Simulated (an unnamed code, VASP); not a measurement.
# SnTe: VASP beside the unnamed code

INCAR

```
SYSTEM = SnTe
  PREC = Accurate
  ENCUT = 520
  EDIFF = 1E-8
  ISMEAR = -1
  SIGMA = 0.08
  LREAL = .False.
  LASPH = .True.
  NELM = 100
  ALGO = Normal
  ISIF = 2
  LWAVE = .False.
  LCHARG = .False.
  LEFG = .True.
  NBANDS = 17
```

File KPOINTS:

```
Automatic mesh
0
Gamma
  11 11 11
  0 0 0
```

The input POSCAR:

```
SnTe
1.0
    0.0631300000      3.1880650000      3.1880650000
    3.1880650000      0.0631300000      3.1880650000
    3.1880650000      3.1880650000      0.0631300000
Sn Te
1 1
Direct
    0.0000000000      0.0000000000      0.0000000000
    0.5000000000      0.5000000000      0.5000000000
```

Input for the unnamed code:

```yaml
crystal:
  lattice:
    - [0.06313, 3.188065, 3.188065]
    - [3.188065, 0.06313, 3.188065]
    - [3.188065, 3.188065, 0.06313]
  atoms:
    - { symbol: Sn, position: [0.0, 0.0, 0.0] }
    - { symbol: Te, position: [0.5, 0.5, 0.5] }
kpoints:
  mp_grid: { grid: [11, 11, 11] }
scf:
  occupations: { method: fermi_dirac, width: 0.08 }
hamiltonian:
  xc: lda
  pseudopotentials: { kind: all_electron, datasets: crystal }
output:
  forces: true
  stress: true
  eigenvalues: true
  efg: { contact_densities: true }
```

Change from the starting cell: equal xy, yz and zx shear strains of +2 %, crystal datasets.

Alike in both runs: task electric field gradients; functional LDA; k mesh 11 × 11 × 11; occupations fermi-dirac, width 0.08 eV; no spin polarisation.

|  | VASP | unnamed code |
| --- | --- | --- |
| version | VASP 6.6.1 | unnamed code |
| potentials or method | VASP PAW LDA potentials, release 64 (Sn_d, Te), cutoff 520 eV | all-electron PAW with datasets made for the crystal, scalar-relativistic |

```tsv
	VASP	unnamed code	unnamed code less VASP
pressure (GPa)	-1.7	-1.7	-0.04
traceless stress, the component that is largest in VASP (GPa)	-0.34	-0.35	-0.002
size of Vzz on the site where it differs most (V/Å²)	23.3	24.0	+0.72
```

LDA's correlation is that of Perdew and Zunger in VASP and of Perdew and Wang (1992) in the unnamed code. The unnamed code ran all-electron here, and VASP with PAW potentials.

Spin-orbit coupling is off throughout.

How long it took:

|  | VASP | unnamed code |
| --- | --- | --- |
| wall time | not given | 16 s |
| run on | 1 core | 1 thread |
| processor | AMD EPYC 7R43 (Zen 3) | Intel Xeon Platinum 8488C (Sapphire Rapids) |
| launch command | `mpirun -np 1 vasp_std > vasp.out` | `dft run input.yaml --threads 1 --pin off --max-ram 3072MiB --backend cpu --events-out ev --progress --plain --runs-dir out` |

Each time is that of a single run on a host shared with other jobs, which can slow it. A run may also have computed things that aren't shown. The unnamed code was a development build.
